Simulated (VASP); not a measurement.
Write the native input for VASP 6.6.1 that does the following.

```
Task                   : single point
Functional             : PBE
Dispersion             : D3(BJ)
Potentials or basis    : VASP PAW PBE potentials, release 64 (P, As)
Cutoff                 : 400 eV
k mesh                 : 9 × 9 × 1
Occupations            : gaussian, width 0.02 eV
Spin                   : no spin polarisation
Dipole correction      : yes
Further INCAR settings : ALGO = Normal; EDIFF = 1e-06; NBANDS = 12; NELMDL = -8
```

The structure of AsP lies in POSCAR:

```
AsP
1.0
    3.2570000000      0.0000000000      0.0000000000
   -1.6285000000      2.8206447401      0.0000000000
    0.0000000000      0.0000000000     28.0000000000
P As
1 1
Direct
    0.3333333333      0.6666666667      0.5354642857
    0.6666666667      0.3333333333      0.4645357143
```

One way to write it, as run:

INCAR

```
  PREC = Accurate
  ENCUT = 400
  EDIFF = 1E-6
  ISMEAR = 0
  SIGMA = 0.02
  LREAL = F
  LASPH = T
  NELM = 120
  ALGO = Normal
  ISIF = 2
  LWAVE = F
  LCHARG = T
  LDIPOL = T
  IDIPOL = 3
  DIPOL = 0.5 0.5 0.500
  GGA = PE
  IVDW = 12
  LELF = T
  LVHAR = T
  LVACPOTAV = T
  NBANDS = 12
  GGA_COMPAT = F
  NELMDL = -8
```

KPOINTS

```
regular mesh
0
Gamma
  9 9 1
```

Potentials or basis: VASP PAW PBE potentials, release 64 (P, As).

Launch:

```sh
$ cat potpaw_PBE.64/P/POTCAR potpaw_PBE.64/As/POTCAR > POTCAR
$ mpirun -np 1 vasp_std > vasp.out
```

It gave:

```
Largest force              : 2.353 eV/Å
Band gap on the k mesh     : zero (bands 5 and 6 overlap by 2.56 eV)
Dispersion energy per atom : -0.221 eV
```

It took 110 s on 1 thread of Intel Xeon 8259CL, with other jobs on the host, peak memory 0.31 GiB.
